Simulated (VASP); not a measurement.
# Ga: single point with PBE

Ga:

```
Ga
1.0
    -1.68798    1.68798    1.68798
     1.68798   -1.68798    1.68798
     1.68798    1.68798   -1.68798
Ga
1
Direct
  0.00000 0.00000 0.00000
```

```json
{
 "Program": "VASP 6.6.1",
 "Task": "single point",
 "Functional": "PBE",
 "Potentials or basis": "VASP PAW PBE potentials, release 64 (Ga_d)",
 "Cutoff": "520 eV",
 "k mesh": "24 × 24 × 24",
 "Occupations": "fermi-dirac, width 0.03 eV",
 "Spin": "no spin polarisation"
}
```

| Property | Result |
| --- | --- |
| Pressure | 0.0 GPa |

Levels at points of the mesh, in eV from the Fermi level:
```tsv
k point	band 2	band 3	band 4	band 5	band 6	band 7	band 8	band 9	band 10	band 11
(0.00, 0.00, 0.00)	-14.93	-14.93	-14.75	-14.75	-10.90	12.32	12.32	12.32	16.97	16.97
(0.50, 0.00, 0.00)	-14.98	-14.76	-14.75	-14.64	-4.49	-3.65	6.90	8.92	11.33	11.58
(0.50, 0.50, 0.50)	-15.02	-14.66	-14.66	-14.66	1.28	1.60	1.60	1.60	5.73	5.73
```

It took 53 s on 1 thread of AMD EPYC 9R45 96-Core Processor (Zen 5), with other jobs on the host, peak memory 0.18 GiB.
